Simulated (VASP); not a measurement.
Write the native input for VASP 6.6.1 that does the following.

| Item | Value |
| --- | --- |
| Task | single point |
| Functional | LDA |
| Potentials or basis | VASP PAW LDA potentials, release 64 (Ga_d, Sn_d) |
| Cutoff | 500 eV |
| k mesh | 5 × 5 × 5 |
| Occupations | fermi-dirac, width 0.15 eV |
| Spin | no spin polarisation |
| Dipole correction | no |
| Further INCAR settings | ALGO = Normal; EDIFF = 1e-06; NBANDS = 34 |

The structure of Ga3Sn lies in POSCAR:

```
Ga3Sn
1.0
    0.0000000000      3.4666295400      3.4666295400
    3.4666295400      0.0000000000      3.4666295400
    3.4666295400      3.4666295400      0.0000000000
Ga Sn
3 1
Direct
    0.2500000000      0.2500000000      0.2500000000
    0.7500000000      0.7500000000      0.7500000000
    0.5000000000      0.5000000000      0.5000000000
    0.0000000000      0.0000000000      0.0000000000
```

One way to write it, as run:

INCAR

```
SYSTEM = Ga3Sn
ALGO = Normal
EDIFF = 1E-6
ENCUT = 500
GGA_COMPAT = .FALSE.
ISIF = 2
ISMEAR = -1
LASPH = .TRUE.
LCHARG = .TRUE.
LELF = .TRUE.
LREAL = .FALSE.
LVHAR = .TRUE.
LWAVE = .FALSE.
NBANDS = 34
NELM = 120
PREC = Accurate
SIGMA = 0.15
```

KPOINTS

```
k-points
0
G
  5 5 5
  0 0 0
```

Potentials or basis: VASP PAW LDA potentials, release 64 (Ga_d, Sn_d).

Launch:

```bash
$ cat potpaw_LDA.64/Ga_d/POTCAR potpaw_LDA.64/Sn_d/POTCAR > POTCAR
$ mpirun -np 1 vasp_std > vasp.out
```

Results of the run:

- Pressure: -2.3 GPa
- Band gap on the k mesh: zero (an odd number of electrons rules out a gap without spin polarisation)

Caveat: spin-orbit coupling is left out, which moves the levels of the heavy elements.

It took 22 s on 1 thread of Intel Xeon 8481C (shared host), peak memory 0.18 GiB.
